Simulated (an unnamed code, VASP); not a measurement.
## Two plane-wave programs on ZnSiP2

```
CELL_PARAMETERS angstrom
-2.68670 2.68670 5.23003
2.68670 -2.68670 5.23003
2.68670 2.68670 -5.23003
ATOMIC_POSITIONS crystal
Zn 0.75000 0.25000 0.50000
Zn 0.00000 0.00000 0.00000
P 0.14230 0.62500 0.01730
P 0.60770 0.12500 0.98270
P 0.87500 0.85770 0.48270
P 0.37500 0.39230 0.51730
Si 0.25000 0.75000 0.50000
Si 0.50000 0.50000 0.00000
```

Alike in both runs: functional r2SCAN; k mesh 6 × 6 × 6; no spin polarisation.

```csv
,VASP,unnamed code
version,VASP 6.6.1,unnamed code
potentials or method,"VASP PAW PBE potentials, release 64 (Zn, P, Si)",unnamed-code PAW
plane-wave cutoff (eV),550,500
occupations,"gaussian, width 0.01 eV",fixed
valence electrons in the cell,52,52
task,single point,band structure
```

The unnamed code gave:

| Item | Value |
| --- | --- |
| gap on the k mesh at the Fermi level (eV) | 1.56 |
| least direct gap on the mesh (eV) | 1.56 |
| pressure (GPa) | 0.2 |
| rms of the force components (eV/Å) | 0.016 |

Question: What did VASP give for the same quantities?

Answer: gap on the k mesh at the Fermi level (eV): 1.57; least direct gap on the mesh (eV): 1.57; pressure (GPa): 0.0; rms of the force components (eV/Å): 0.000.

VASP's potentials were made for PBE, not for r2SCAN. Atom by atom the forces differ by 0.016 eV/Å (rms over components).

Run times:

- unnamed code: 15 s of wall time on 2 threads of an AMD EPYC 7R13 (Zen 3), started by `dft run input.yaml --threads 2 --pin off --max-ram 29491MiB --backend cpu --events-out ev --progress --plain --runs-dir out`.

Each time is that of a single run on a shared host, so it is rough. A time includes anything else that the run computed. The unnamed code was a development build. These times show the scale of the cost.
